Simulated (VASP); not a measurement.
**Ir: single point with PBE**

Crystal: Ir.

```xyz
1
Lattice="-1.5709 1.5709 1.5709 1.5709 -1.5709 1.5709 1.5709 1.5709 -1.5709" Properties=species:S:1:pos:R:3 pbc="T T T"
Ir    0.0000    0.0000    0.0000
```

This isn't the form of Ir at room conditions, which is fcc.

```
Program                : VASP 6.6.1
Task                   : single point
Functional             : PBE
Potentials or basis    : VASP PAW PBE potentials, release 64 (Ir)
Cutoff                 : 520 eV
k mesh                 : 19 × 19 × 19
Occupations            : fermi-dirac, width 0.08 eV
Spin                   : no spin polarisation
Dipole correction      : no
Further INCAR settings : ALGO = Normal; EDIFF = 1e-06; NBANDS = 10
```

```yaml
Pressure: -8.0 GPa
Band_gap_on_the_k_mesh: zero (an odd number of electrons rules out a gap without spin polarisation)
```

Levels at points of the mesh, in eV from the Fermi level:
```tsv
k point	band 2	band 3	band 4	band 5	band 6	band 7
(0.00, 0.00, 0.00)	-3.24	-3.24	-3.24	-0.46	-0.46	16.92
```

It took 38 s on 1 thread of Intel Xeon 8259CL, with other jobs on the host, peak memory 0.16 GiB.

Caveat: the cell stands under tension; spin-orbit coupling is left out, which moves the levels of the heavy elements.
